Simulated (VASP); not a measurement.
# HgTe (Cmcm) in VASP: further runs

Runs on HgTe. Level: PBEsol. Tasks: relaxation of cell and atoms, single point.

Program: VASP 6.6.1. These are calculated values, not measurements. Logs are shortened: lines on timing, memory, paths and dates and some standing lists are left out, and cuts for length are marked.

## (1) The cell of the first run

It takes space group Cmcm (No. 63, orthorhombic). The conventional cell has a = 5.985 Å, b = 6.934 Å, c = 5.798 Å, α = 90.00°, β = 90.00°, γ = 90.00°. Within 4.0 Å of Hg (site symmetry m2m) lie 6 Te at 3.02 to 3.87 Å and 2 Hg at 3.63 Å. Within 4.0 Å of Te (site symmetry m2m) lie 6 Hg at 3.02 to 3.87 Å.

## (2) Relaxation of cell and atoms, PBEsol, target pressure 5 GPa, at which the enthalpy is minimised

File INCAR:

```
ALGO     = Normal         # electronic algorithm
EDIFF    = 1E-7           # SCF threshold, eV
EDIFFG   = -0.01          # ionic threshold
ENCUT    = 500            # plane-wave cutoff, eV
GGA      = PS             # functional
GGA_COMPAT= F            
IBRION   = 2              # ionic algorithm
ISIF     = 3              # what is computed and relaxed
ISMEAR   = -1             # smearing method
LASPH    = T              # aspherical terms in the spheres
LCHARG   = F              # write CHGCAR
LREAL    = F              # projectors in reciprocal space
LWAVE    = F              # write WAVECAR
NELM     = 120            # most SCF steps
NELMIN   = 4            
NSW      = 80             # ionic steps
PREC     = Accurate       # precision mode
PSTRESS  = 50.0         
SIGMA    = 0.1            # smearing width, eV
```

File KPOINTS:

```
k-points
0
Gamma
  3 3 2
```

File POSCAR:

```
HgTe
1.0
    2.9925180000     -3.4669290000      0.0000000000
    2.9925180000      3.4669290000      0.0000000000
    0.0000000000      0.0000000000      5.7981570000
Hg Te
2 2
Direct
    0.3430500000      0.6569500000      0.7500000000
    0.6569500000      0.3430500000      0.2500000000
    0.7848090000      0.2151910000      0.7500000000
    0.2151910000      0.7848090000      0.2500000000
```

Potentials or basis: VASP PAW PBE potentials, release 64 (Hg, Te).

Command:

```bash
$ cat potpaw_PBE.64/Hg/POTCAR potpaw_PBE.64/Te/POTCAR > POTCAR
$ mpirun -np 1 vasp_std > vasp.out
```

OUTCAR:

```text
EDIFF = 1E-7
   EDIFFG = -0.01
   ENCUT = 500
   GGA = PS
   IBRION = 2
   ISIF = 3
   ISMEAR = -1
   LASPH = T
   LREAL = F
   NELM = 120
   NELMIN = 4
   NSW = 80
   PREC = Accurate
   PSTRESS = 50.0

 ion  position               nearest neighbor table
   1  0.343  0.657  0.750-   3 3.02   3 3.02   4 3.03   4 3.03   3 3.06   2 3.63   2 3.63
   2  0.657  0.343  0.250-   4 3.02   4 3.02   3 3.03   3 3.03   4 3.06   1 3.63   1 3.63
   3  0.785  0.215  0.750-   1 3.02   1 3.02   2 3.03   2 3.03   1 3.06
   4  0.215  0.785  0.250-   2 3.02   2 3.02   1 3.03   1 3.03   2 3.06

  LATTYP: Found a base centered orthorhombic cell.
 ALAT       =     5.9850360000
 B/A-ratio  =     1.1585323798
 C/A-ratio  =     0.9687756264

  Lattice vectors:

 A1 = (   2.9925180000,  -3.4669290000,   0.0000000000)
 A2 = (   2.9925180000,   3.4669290000,   0.0000000000)
 A3 = (   0.0000000000,   0.0000000000,   5.7981570000)

Analysis of symmetry for initial positions (statically):
=====================================================================
 Subroutine PRICEL returns:
 Original cell was already a primitive cell.

 Routine SETGRP: Setting up the symmetry group for a
 base centered orthorhombic supercell.

 Subroutine GETGRP returns: Found  8 space group operations
 (whereof  4 operations were pure point group operations)
 out of a pool of  8 trial point group operations.

The static configuration has the point symmetry C_2h.
 The point group associated with its full space group is D_2h.

Analysis of symmetry for dynamics (positions and initial velocities):
=====================================================================
 Subroutine PRICEL returns:
 Original cell was already a primitive cell.

 Routine SETGRP: Setting up the symmetry group for a
 base centered orthorhombic supercell.

 Subroutine GETGRP returns: Found  8 space group operations
 (whereof  4 operations were pure point group operations)
 out of a pool of  8 trial point group operations.

The dynamic configuration has the point symmetry C_2h.
 The point group associated with its full space group is D_2h.

 Subroutine INISYM returns: Found  8 space group operations
 (whereof  4 operations are pure point group operations),
 and found     1 'primitive' translations

----------------------------------------------------------------------------------------

                                     Primitive cell

  volume of cell :     120.3100

  direct lattice vectors                    reciprocal lattice vectors
     2.992518000 -3.466929000  0.000000000     0.167083373 -0.144219856  0.000000000
     2.992518000  3.466929000  0.000000000     0.167083373  0.144219856  0.000000000
     0.000000000  0.000000000  5.798157000     0.000000000  0.000000000  0.172468596

  length of vectors
     4.579821030  4.579821030  5.798157000     0.220717512  0.220717512  0.172468596

  position of ions in fractional coordinates (direct lattice)
     0.343050000  0.656950000  0.750000000
     0.656950000  0.343050000  0.250000000
     0.784809000  0.215191000  0.750000000
     0.215191000  0.784809000  0.250000000

  ion indices of the primitive-cell ions
   primitive index   ion index
                 1           1
                 2           2
                 3           3
                 4           4

----------------------------------------------------------------------------------------

 KPOINTS: k-points

Automatic generation of k-mesh.
 Grid dimensions read from file:
 generate k-points for:    3    3    2

 Generating k-lattice:

  Cartesian coordinates                     Fractional coordinates (reciprocal lattice)
     0.055694458 -0.048073285  0.000000000     0.333333333  0.000000000  0.000000000
     0.055694458  0.048073285  0.000000000     0.000000000  0.333333333  0.000000000
     0.000000000  0.000000000  0.086234298     0.000000000  0.000000000  0.500000000

  Length of vectors
     0.073572504  0.073572504  0.086234298

  Shift w.r.t. Gamma in fractional coordinates (k-lattice)
     0.000000000  0.000000000  0.000000000

[... 42 lines left out ...]
   LEPSILON=     F    determine dielectric tensor
   LRPA    =     F    only Hartree local field effects (RPA)
 conjugate gradient relaxation of ions
 non-spin polarized calculation
  energy-cutoff  :      500.00
  volume of cell :      120.31
 maximum number of plane-waves:      3079
 NGX is ok and might be reduce to    36

--------------------------------------- Ionic step        1  -------------------------------------------

 number of electron      35.9999993 magnetization

 Free energy of the ion-electron system (eV)
  ---------------------------------------------------
  ext. energy  EPLUGINS =         0.00000000
  ---------------------------------------------------
  free energy    TOTEN  =        -8.27092209 eV

  energy without entropy =       -8.16510437  energy(sigma->0) =       -8.21801323

 E-fermi :   3.5729     XC(G=0):  -9.7487

 val. band max:        3.5674922221   @ k =   0.3333   0.3333   0.0000
 cond. band min:       3.5862692920   @ k =   0.3333   0.0000   0.5000
 fundamental gap:      0.0187770699
 Fermi energy:         3.5728859285

 k-point     1 :       0.0000    0.0000    0.0000
  band No.  band energies     occupation
      1      -8.1408      2.00000
      2      -7.0337      2.00000
      3      -3.0636      2.00000
      4      -2.9541      2.00000
      5      -2.9320      2.00000
      6      -2.8847      2.00000
[... 300 lines left out ...]
  FREE ENERGIE OF THE ION-ELECTRON SYSTEM (eV)
  ---------------------------------------------------
  free  energy   TOTEN  =        -8.2557760777 eV

  energy  without entropy=       -8.1665704105  energy(sigma->0) =       -8.21117324

  enthalpy is  TOTEN    =        -4.9961293564 eV   P V=        3.2596467213

 E-fermi :   5.2289     XC(G=0): -10.4797

 val. band max:        4.9336756417   @ k =   0.0000   0.0000   0.0000
 cond. band min:       5.2300615282   @ k =   0.0000   0.0000   0.0000
 fundamental gap:      0.2963858865
 Fermi energy:         5.2289307090

 k-point     1 :       0.0000    0.0000    0.0000
  band No.  band energies     occupation
      1      -7.5267      2.00000
      2      -5.9946      2.00000
      3      -1.9663      2.00000
      4      -1.9472      2.00000
      5      -1.7599      2.00000
      6      -1.7295      2.00000
[... 174 lines left out ...]
      6      -1.8131      2.00000
[... 14 lines left out ...]
     21      10.9814      0.00000
     22      10.9814      0.00000

[... ionic steps 4 to 50 ...]

--------------------------------------- Ionic step       51  -------------------------------------------

 number of electron      36.0000005 magnetization

------------------------ aborting loop because EDIFF is reached ----------------------------------------

  FORCE on cell =-STRESS in cart. coord.  units (eV):
  Direction    XX          YY          ZZ          XY          YZ          ZX
  --------------------------------------------------------------------------------------
  -------------------------------------------------------------------------------------
  Total        3.0581227      3.1945384      3.0391667      0.0000000      0.0000000      0.0000000
  in kB       49.6238059     51.8374065     49.3162077      0.0000000      0.0000000      0.0000000
  external PRESSURE =       0.2591400 kB  Pullay stress =      50.0000000 kB
[... 65 lines left out ...]
  enthalpy is  TOTEN    =        -5.3204988067 eV   P V=        3.0823130166

--------------------------------------- Ionic step       53  -------------------------------------------

 number of electron      36.0000005 magnetization

 Free energy of the ion-electron system (eV)
  ---------------------------------------------------
  ext. energy  EPLUGINS =         0.00000000
  ---------------------------------------------------
  free energy    TOTEN  =        -8.40404800 eV

  energy without entropy =       -8.33484252  energy(sigma->0) =       -8.36944526

 E-fermi :   5.7267     XC(G=0): -10.7571

 val. band max:        5.7133892623   @ k =   0.3333   0.0000   0.5000
 cond. band min:       6.3096833081   @ k =   0.0000   0.0000   0.0000
 fundamental gap:      0.5962940457
 Fermi energy:         5.7266902153

 k-point     1 :       0.0000    0.0000    0.0000
  band No.  band energies     occupation
      1      -7.2914      2.00000
      2      -5.1760      2.00000
      3      -1.5746      2.00000
      4      -1.4869      2.00000
      5      -1.2139      2.00000
      6      -1.1969      2.00000
[... 220 lines left out ...]
  FREE ENERGIE OF THE ION-ELECTRON SYSTEM (eV)
  ---------------------------------------------------
  free  energy   TOTEN  =        -8.4040479992 eV

  energy  without entropy=       -8.3348425172  energy(sigma->0) =       -8.36944526

  enthalpy is  TOTEN    =        -5.3205434223 eV   P V=        3.0835045770

 reached required accuracy - stopping structural energy minimisation
```

Wall time 13 min (1 thread of Intel Xeon (Emerald Rapids), shared host); peak memory 0.25 GiB.

Results:

| Quantity | Value |
| --- | --- |
| Free energy | -8.4040 eV |
| Relaxed volume | 24.70 Å³/atom |
| Relaxed cell | a = 4.339 Å, b = 4.339 Å, c = 5.259 Å, α = 90.00°, β = 90.00°, γ = 93.62° |
| Space group after relaxing (to 0.1 Å) | Cmcm (No. 63) |
| Energy change on relaxing (the run minimises the enthalpy) | -33.3 meV/atom |
| Ionic steps | 53 |
| Pressure after relaxing | 5.0 GPa |
| Band gap on the k mesh | zero (bands 18 and 19 overlap by 1.28 eV) |

Step by step:
```csv
step,energy change (eV),largest force (eV/Å),pressure (GPa),volume (Å³)
1,0.0000,0.1528,-2.89,120.31
3,0.0151,0.4868,5.07,104.45
5,-0.0066,0.9047,6.15,101.43
7,-0.0977,0.5017,4.99,101.58
9,-0.1393,0.2287,4.59,101.44
11,-0.1579,0.0730,4.55,101.09
13,-0.1375,0.0755,5.33,100.28
15,-0.1545,0.0559,4.96,100.79
17,-0.1551,0.0182,4.90,100.79
19,-0.1498,0.0279,5.02,100.61
21,-0.1495,0.0309,5.03,100.60
23,-0.1561,0.0423,4.84,100.81
25,-0.1537,0.0380,4.91,100.73
27,-0.1540,0.0420,4.89,100.73
29,-0.1557,0.0598,4.79,100.74
31,-0.1668,0.1251,4.36,100.78
33,-0.1787,0.1120,3.67,100.81
35,-0.1782,0.1119,3.66,100.79
37,-0.1753,0.1387,3.61,100.68
39,-0.1724,0.1364,3.72,100.54
41,-0.1580,0.1258,4.18,99.89
43,-0.0791,0.0889,6.25,97.33
45,-0.1220,0.0994,5.20,98.56
47,-0.1323,0.0726,4.89,98.83
49,-0.1310,0.0639,4.96,98.77
51,-0.1308,0.0118,5.03,98.74
53,-0.1331,0.0015,4.98,98.81
```

Final structure:
```cif
data_structure
_symmetry_space_group_name_H-M 'P 1'
_symmetry_Int_Tables_number 1
_cell_length_a 4.3390
_cell_length_b 4.3390
_cell_length_c 5.2587
_cell_angle_alpha 90.000
_cell_angle_beta 90.000
_cell_angle_gamma 93.624
_cell_volume 98.81
loop_
_atom_site_label
_atom_site_type_symbol
_atom_site_fract_x
_atom_site_fract_y
_atom_site_fract_z
_atom_site_occupancy
Hg1 Hg 0.35873 0.64127 0.75000 1
Hg2 Hg 0.64127 0.35873 0.25000 1
Te1 Te 0.83642 0.16358 0.75000 1
Te2 Te 0.16358 0.83642 0.25000 1
```

Caveat: the k points lie up to 0.60 Å⁻¹ apart in the final cell, too coarse for converged energies and pressures of a metal; the cell is relaxed towards a set pressure, so the run minimises the enthalpy, not the energy; the volume moved by over 15 % at a fixed basis, so the end points are rough; the PAW data sets were made with another functional, which shifts forces and pressure a little; spin-orbit coupling is left out, which moves the levels of the heavy elements.

(Part 1 of 2 ends here.)

The gap in the log of VASP goes by the Fermi energy; the results here count the filled bands.